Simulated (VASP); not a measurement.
Write the native input for VASP 6.6.1 that does the following.

```
Task                   : relaxation of cell and atoms
Functional             : PBE
Potentials or basis    : VASP PAW PBE potentials, release 64 (K_sv, Ta_pv, O)
Cutoff                 : 600 eV
k mesh                 : 4 × 4 × 4
Occupations            : gaussian, width 0.1 eV
Spin                   : no spin polarisation
Dipole correction      : no
Further INCAR settings : ALGO = Normal; EDIFF = 1e-07; IBRION = 2; EDIFFG = -0.04; NSW = 60; ISIF = 3
```

The structure of KTaO3 lies in POSCAR:

```
KTaO3
1.0
    3.9948810000      0.0000000000      0.0000000000
    0.0000000000      3.9948810000      0.0000000000
    0.0000000000      0.0000000000      3.9948810000
K Ta O
1 1 3
Direct
    0.5000000000      0.5000000000      0.5000000000
    0.0000000000      0.0000000000      0.0000000000
    0.0000000000      0.5000000000      0.0000000000
    0.0000000000      0.0000000000      0.5000000000
    0.5000000000      0.0000000000      0.0000000000
```

These files were run (other wordings do the same):

INCAR

```
SYSTEM = KTaO3
PREC = Accurate ; ENCUT = 600
EDIFF = 1E-7 ; ISMEAR = 0
SIGMA = 0.1 ; LREAL = .False.
LASPH = .True. ; NELM = 120
ALGO = Normal ; ISIF = 3
LWAVE = .False. ; LCHARG = .False.
GGA = PE ; IBRION = 2
NSW = 60 ; EDIFFG = -0.04
GGA_COMPAT = .False. ; NELMIN = 4
```

KPOINTS

```
Automatic mesh
0
Gamma
  4 4 4
  0 0 0
```

Potentials or basis: VASP PAW PBE potentials, release 64 (K_sv, Ta_pv, O).

Run with:

```bash
$ cat potpaw_PBE.64/K_sv/POTCAR potpaw_PBE.64/Ta_pv/POTCAR potpaw_PBE.64/O/POTCAR > POTCAR
$ mpirun -np 1 vasp_std > vasp.out
```

Results of the run:

* Relaxed volume: 13.07 Å³/atom
* Relaxed cell: a = 4.028 Å, b = 4.028 Å, c = 4.028 Å, α = 90.00°, β = 90.00°, γ = 90.00°
* Space group after relaxing (to 0.1 Å): Pm-3m (No. 221)
* Energy gained by relaxing: 4.7 meV/atom
* Ionic steps: 3
* Pressure after relaxing: 0.0 GPa
* Band gap on the k mesh: 2.09 eV (least direct gap 2.73 eV)

Caveat: spin-orbit coupling is left out, which moves the levels of the heavy elements.

It took 35 s on 1 thread of Intel Xeon 8481C, with other jobs on the host, peak memory 0.2 GiB.
